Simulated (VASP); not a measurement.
# Li in VASP: single point with PBEsol

Aim: the single point of Li with PBEsol.

All numbers are computed with VASP 6.6.1; they aren't measurements. Logs are shortened: lines on timing, memory, paths and dates and some standing lists are left out, and cuts for length are marked.

**1. The cell of the first run**

The cell holds a sublattice, 2 atoms: a = 5.074 Å, b = 2.977 Å, c = 5.106 Å, α = 90.00°, β = 108.61°, γ = 90.00°.

**2. Single point, PBEsol**

File INCAR:

```
PREC = Accurate
ENCUT = 650
EDIFF = 1E-6
ISMEAR = 0
SIGMA = 0.1
LREAL = False
LASPH = True
NELM = 120
ALGO = Normal
ISIF = 2
LWAVE = False
LCHARG = False
GGA = PS
NBANDS = 10
GGA_COMPAT = False
```

File KPOINTS:

```
Automatic mesh
0
Gamma
  6 8 6
```

File POSCAR:

```
Li
1.0
    5.0736090000      0.0000000000      0.0000000000
    0.0000000000      2.9773690000      0.0000000000
   -1.6292930000      0.0000000000      4.8390790000
Li
2
Direct
    0.0000000000      0.0000000000      0.0000000000
    0.5000000000      0.5000000000      0.0000000000
```

Potentials or basis: VASP PAW PBE potentials, release 64 (Li_sv).

Launch:

```console
> cat potpaw_PBE.64/Li_sv/POTCAR > POTCAR
> mpirun -np 1 vasp_std > vasp.out
```

OUTCAR:

```text
PREC = Accurate
   ENCUT = 650
   EDIFF = 1E-6
   ISMEAR = 0
   LREAL = False
   LASPH = True
   NELM = 120
   ISIF = 2
   GGA = PS

 ion  position               nearest neighbor table
   1  0.000  0.000  0.000-
   2  0.500  0.500  0.000-

  LATTYP: Found a simple monoclinic cell.
 ALAT       =     5.0736090000
 B/A-ratio  =     0.5868345393
 C/A-ratio  =     1.0063850862
 COS(beta)  =    -0.3190935343

  Lattice vectors:

 A1 = (   5.0736090000,   0.0000000000,   0.0000000000)
 A2 = (   0.0000000000,   2.9773690000,   0.0000000000)
 A3 = (  -1.6292930000,   0.0000000000,   4.8390790000)

Analysis of symmetry for initial positions (statically):
=====================================================================
 Subroutine PRICEL returns following result:

  LATTYP: Found a base centered monoclinic cell.
 ALAT       =     5.0736090000
 B/A-ratio  =     0.5868345393
 C/A-ratio  =     1.0063850862
 COS(beta)  =    -0.3190935343

  Lattice vectors:

 A1 = (   2.5368045000,  -1.4886845000,   0.0000000000)
 A2 = (   2.5368045000,   1.4886845000,   0.0000000000)
 A3 = (  -1.6292930000,   0.0000000000,   4.8390790000)

   2 primitive cells build up your supercell.

 Routine SETGRP: Setting up the symmetry group for a
 simple monoclinic supercell.

 Subroutine GETGRP returns: Found  4 space group operations
 (whereof  4 operations were pure point group operations)
 out of a pool of  4 trial point group operations.

The static configuration has the point symmetry C_2h.

Analysis of symmetry for dynamics (positions and initial velocities):
=====================================================================
 Subroutine PRICEL returns following result:

  LATTYP: Found a base centered monoclinic cell.
 ALAT       =     5.0736090000
 B/A-ratio  =     0.5868345393
 C/A-ratio  =     1.0063850862
 COS(beta)  =    -0.3190935343

  Lattice vectors:

 A1 = (   2.5368045000,  -1.4886845000,   0.0000000000)
 A2 = (   2.5368045000,   1.4886845000,   0.0000000000)
 A3 = (  -1.6292930000,   0.0000000000,   4.8390790000)

   2 primitive cells build up your supercell.

 Routine SETGRP: Setting up the symmetry group for a
 simple monoclinic supercell.

 Subroutine GETGRP returns: Found  4 space group operations
 (whereof  4 operations were pure point group operations)
 out of a pool of  4 trial point group operations.

The dynamic configuration has the point symmetry C_2h.

 Subroutine INISYM returns: Found  4 space group operations
 (whereof  4 operations are pure point group operations),
 and found     2 'primitive' translations

----------------------------------------------------------------------------------------

                                     Primitive cell

  volume of cell :      36.5496

  direct lattice vectors                    reciprocal lattice vectors
     2.536804500 -1.488684500  0.000000000     0.197098357 -0.335867002  0.066362003
     2.536804500  1.488684500  0.000000000     0.197098357  0.335867002  0.066362003
    -1.629293000  0.000000000  4.839079000     0.000000000  0.000000000  0.206650894

  length of vectors
     2.941353194  2.941353194  5.106004431     0.395042176  0.395042176  0.206650894

  position of ions in fractional coordinates (direct lattice)
     0.000000000  0.000000000  0.000000000

  ion indices of the primitive-cell ions
   primitive index   ion index
                 1           1

----------------------------------------------------------------------------------------

 KPOINTS: Automatic mesh

Automatic generation of k-mesh.
 Grid dimensions read from file:
 generate k-points for:    6    8    6

 Generating k-lattice:

  Cartesian coordinates                     Fractional coordinates (reciprocal lattice)
     0.032849726  0.000000000  0.011060334     0.166666667  0.000000000 -0.000000000
     0.000000000  0.041983375  0.000000000     0.000000000  0.125000000  0.000000000
     0.000000000  0.000000000  0.034441816     0.000000000  0.000000000  0.166666667

  Length of vectors
     0.034661730  0.041983375  0.034441816

  Shift w.r.t. Gamma in fractional coordinates (k-lattice)
     0.000000000  0.000000000  0.000000000

 Subroutine IBZKPT returns following result:
 ===========================================

 Found    100 irreducible k-points:

 Following reciprocal coordinates:
            Coordinates               Weight
  0.000000  0.000000  0.000000      1.000000
  0.166667  0.000000 -0.000000      2.000000
  0.333333  0.000000 -0.000000      2.000000
  0.500000  0.000000  0.000000      1.000000
  0.000000  0.125000  0.000000      2.000000
  0.166667  0.125000 -0.000000      4.000000
[... 16 lines left out ...]
  0.333333  0.000000  0.166667      2.000000
  0.500000  0.000000  0.166667      2.000000
 [... further k-points ...]
   k-points           NKPTS =    100   k-points in BZ     NKDIM =    100   number of bands    NBANDS=     10
   number of dos      NEDOS =    301   number of ions     NIONS =      2
   total plane-waves  NPLWV =  49392
   dimension x,y,z NGX =    42 NGY =   28 NGZ =   42
   dimension x,y,z NGXF=    84 NGYF=   56 NGZF=   84
   ions per type =               2
   NGX,Y,Z   is equivalent  to a cutoff of  13.76, 15.63, 13.67 a.u.
   NGXF,Y,Z  is equivalent  to a cutoff of  27.52, 31.27, 27.35 a.u.
 SYSTEM =  unknown system
   PREC   = accura    normal or accurate (medium, high low for compatibility)
   ISTART =      0    job   : 0-new  1-cont  2-samecut
   ICHARG =      2    charge: 1-file 2-atom 10-const
   ISPIN  =      1    spin polarized calculation?
   LNONCOLLINEAR =      F non collinear calculations
   LSORBIT =      F    spin-orbit coupling
   LASPH  =      T    aspherical Exc in radial PAW
   ENCUT  =  650.0 eV  47.77 Ry    6.91 a.u.  10.55  6.19 10.61*2*pi/ulx,y,z
   NELM   =    120;   NELMIN=  2; NELMDL= -5     # of ELM steps
   EDIFF  = 0.1E-05   stopping-criterion for ELM
   LREAL  =      F    real-space projection
   EDIFFG = 0.1E-04   stopping-criterion for IOM
   NSW    =      0    number of steps for IOM
   IBRION =     -1    ionic relax: 0-MD 1-quasi-New 2-CG
   NFREE  =      0    steps in history (QN), initial steepest desc. (CG)
   ISIF   =      2    stress and relaxation
   ISYM   =      2    0-nonsym 1-usesym 2-fastsym
   POTIM  = 0.5000    time-step for ionic-motion
   TEBEG  =    0.0;   TEEND  =   0.0 temperature during run
   PSTRESS=    0.0 pullay stress
   NELECT =       6.0000    total number of electrons
   NUPDOWN=      -1.0000    fix difference up-down
   EMIN   =  10.00;   EMAX   =-10.00  energy-range for DOS
   EFERMI =   0.00;   METHOD = LEGACY
   ISMEAR =     0;   SIGMA  =   0.10  broadening in eV -4-tet -1-fermi 0-gaus
   EFERMI_NEDOS =   21; number of points for ismear=-14 and -15
   IALGO  =     38    algorithm
   IMIX   =      4    mixing-type and parameters
     AMIX     =   0.40;   BMIX     =  1.00
     AMIX_MAG =   1.60;   BMIX_MAG =  1.00
  volume/ion in A,a.u.               =      36.55       246.65
  Fermi-wavevector in a.u.,A,eV,Ry     =   0.711467  1.344477  6.887059  0.506185
  Thomas-Fermi vector in A             =   1.798586
   LORBIT       =      0    0 simple, 1 ext, 2 COOP (PROOUT), +10 PAW based schemes
   GGA     = PS    functional components
   LHFCALC =     F    Hartree Fock is set to
   AEXX    =    0.0000 exact exchange contribution
   IVDW    =     0    specifies the selected vdW correction
   LEPSILON=     F    determine dielectric tensor
   LRPA    =     F    only Hartree local field effects (RPA)
 non-spin polarized calculation
 Gauss-broadening in eV      SIGMA  =   0.10
  energy-cutoff  :      650.00
  volume of cell :       73.10
 maximum number of plane-waves:      2772
   NGX = 21   NGY = 13   NGZ = 21

 number of electron       6.0000015 magnetization

 Free energy of the ion-electron system (eV)
  ---------------------------------------------------
  ext. energy  EPLUGINS =         0.00000000
  ---------------------------------------------------
  free energy    TOTEN  =        -2.97300520 eV

  energy without entropy =       -2.96732269  energy(sigma->0) =       -2.97016395

 E-fermi :  -0.9363     XC(G=0):  -5.5322

 val. band max:       -0.9441254797   @ k =   0.3333   0.3750   0.1667
 cond. band min:      -0.9066449789   @ k =   0.1667   0.3750   0.5000
 fundamental gap:      0.0374805009
 Fermi energy:        -0.9363445529

 k-point     1 :       0.0000    0.0000    0.0000
  band No.  band energies     occupation
      1     -47.4733      2.00000
      2     -47.4540      2.00000
      3      -3.4610      2.00000
      4       0.2065      0.00000
      5       1.2968      0.00000
      6       3.4236      0.00000
      7       3.6160      0.00000
      8       4.3175      0.00000
      9       5.6597      0.00000
     10       9.2712      0.00000

 k-point     2 :       0.1667    0.0000   -0.0000
  band No.  band energies     occupation
      1     -47.4720      2.00000
      2     -47.4553      2.00000
      3      -3.3212      2.00000
      4      -0.3439      0.00000
      5       1.3184      0.00000
      6       3.1778      0.00000
      7       3.8944      0.00000
      8       4.5429      0.00000
      9       6.8315      0.00000
     10       9.4256      0.00000

 k-point     3 :       0.3333    0.0000   -0.0000
  band No.  band energies     occupation
      1     -47.4684      2.00000
      2     -47.4588      2.00000
      3      -2.9055      2.00000
      4      -1.3283      2.00000
      5       1.4460      0.00000
      6       2.3693      0.00000
      7       4.6562      0.00000
      8       5.8258      0.00000
      9       8.1740      0.00000
     10       9.0613      0.00000

 k-point     4 :       0.5000    0.0000    0.0000
  band No.  band energies     occupation
      1     -47.4636      2.00000
      2     -47.4636      2.00000
      3      -2.2276      2.00000
      4      -2.2276      2.00000
      5       1.7777      0.00000
      6       1.7777      0.00000
      7       5.6987      0.00000
      8       5.6987      0.00000
      9       8.8194      0.00000
     10       8.8194      0.00000

 k-point     5 :       0.0000    0.1250    0.0000
  band No.  band energies     occupation
      1     -47.4713      2.00000
      2     -47.4535      2.00000
      3      -3.2571      2.00000
      4       0.4671      0.00000
      5       1.5556      0.00000
      6       3.3757      0.00000
      7       3.7892      0.00000
      8       4.5684      0.00000
      9       5.6986      0.00000
     10       7.9828      0.00000

 k-point     6 :       0.1667    0.1250   -0.0000
  band No.  band energies     occupation
      1     -47.4701      2.00000
      2     -47.4547      2.00000
      3      -3.1181      2.00000
      4      -0.1211      0.00000
      5       1.5727      0.00000
      6       3.4272      0.00000
      7       4.0685      0.00000
      8       4.4535      0.00000
      9       6.9048      0.00000
     10       8.0206      0.00000
[... 183 lines left out ...]
 k-point    21 :       0.0000    0.0000    0.1667
  band No.  band energies     occupation
      1     -47.4732      2.00000
      2     -47.4540      2.00000
      3      -3.3183      2.00000
      4       0.1646      0.00000
      5       0.3933      0.00000
      6       3.4271      0.00000
      7       4.1730      0.00000
      8       4.8495      0.00000
      9       6.3459      0.00000
     10       9.3178      0.00000

 k-point    22 :       0.1667    0.0000    0.1667
  band No.  band energies     occupation
      1     -47.4720      2.00000
      2     -47.4553      2.00000
      3      -3.0907      2.00000
      4      -0.5366      0.00000
      5       0.1280      0.00000
      6       3.8709      0.00000
      7       4.9498      0.00000
      8       5.6247      0.00000
      9       6.5637      0.00000
     10       8.1332      0.00000

 k-point    23 :       0.3333    0.0000    0.1667
  band No.  band energies     occupation
      1     -47.4684      2.00000
      2     -47.4588      2.00000
      3      -2.5985      2.00000
      4      -1.5143      2.00000
      5       0.1743      0.00000
      6       3.6307      0.00000
      7       4.9194      0.00000
      8       6.6611      0.00000
      9       7.3035      0.00000
     10       9.1096      0.00000

 k-point    24 :       0.5000    0.0000    0.1667
  band No.  band energies     occupation
      1     -47.4636      2.00000
      2     -47.4636      2.00000
      3      -2.3507      2.00000
      4      -1.8740      2.00000
      5       0.5623      0.00000
      6       2.7150      0.00000
      7       4.5065      0.00000
      8       7.4265      0.00000
      9       8.6687      0.00000
     10       9.0772      0.00000

 [... further k-points ...]

------------------------ aborting loop because EDIFF is reached ----------------------------------------

  FORCE on cell =-STRESS in cart. coord.  units (eV):
  Direction    XX          YY          ZZ          XY          YZ          ZX
  --------------------------------------------------------------------------------------
  -------------------------------------------------------------------------------------
  Total        0.5809178      0.5800673     -0.9772252      0.0000000      0.0000000      0.0027632
  in kB       12.7324777     12.7138356    -21.4186885      0.0000000      0.0000000      0.0605635
  external PRESSURE =       1.3425416 kB  Pullay stress =       0.0000000 kB

 VOLUME and BASIS-vectors are now :
 -----------------------------------------------------------------------------
  energy-cutoff  :      650.00
  volume of cell :       73.10
      direct lattice vectors                 reciprocal lattice vectors
     5.073609000  0.000000000  0.000000000     0.197098357  0.000000000  0.066362003
     0.000000000  2.977369000  0.000000000     0.000000000  0.335867002  0.000000000
    -1.629293000  0.000000000  4.839079000     0.000000000  0.000000000  0.206650894

 POSITION                                       TOTAL-FORCE (eV/Angst)
 -----------------------------------------------------------------------------------
      0.00000      0.00000      0.00000         0.000000      0.000000      0.000000
      2.53680      1.48868      0.00000        -0.000000     -0.000000     -0.000000
 -----------------------------------------------------------------------------------
    total drift:                                0.000000     -0.000000     -0.000000

  FREE ENERGIE OF THE ION-ELECTRON SYSTEM (eV)
  ---------------------------------------------------
  free  energy   TOTEN  =        -2.9730052002 eV

  energy  without entropy=       -2.9673226940  energy(sigma->0) =       -2.97016395
```

It took 2.1 min on 1 thread of Intel Xeon 8481C, shared host; peak memory 0.24 GiB.

Results:

```
Free energy            : -2.9730 eV
Pressure               : 0.1 GPa
Band gap on the k mesh : zero (bands 3 and 4 overlap by 2.44 eV)
```

Stress tensor (GPa, compression positive):
```
 1.27  0.00  0.01
 0.00  1.27  0.00
 0.01  0.00 -2.14
```

Levels at points of the mesh, in eV from the Fermi level:
```tsv
k point	band 1	band 2	band 3	band 4	band 5	band 6
(0.00, 0.00, 0.00)	-46.54	-46.52	-2.52	1.14	2.23	4.36
(0.50, 0.00, 0.00)	-46.53	-46.53	-1.29	-1.29	2.71	2.71
(0.00, 0.50, 0.00)	-46.52	-46.52	0.62	0.62	5.29	5.29
(0.50, 0.50, 0.00)	-46.52	-46.52	0.88	0.88	3.78	3.78
(0.00, 0.00, 0.50)	-46.54	-46.52	-1.58	-0.58	0.99	3.95
(0.50, 0.00, 0.50)	-46.53	-46.53	-0.91	-0.91	1.42	1.42
(0.00, 0.50, 0.50)	-46.52	-46.52	1.15	1.15	3.60	3.60
(0.50, 0.50, 0.50)	-46.52	-46.52	1.07	1.07	4.30	4.30
```

Caveat: the PAW data sets were made with another functional, which shifts forces and pressure a little.

The gap in the log of VASP goes by the Fermi energy; the results here count the filled bands.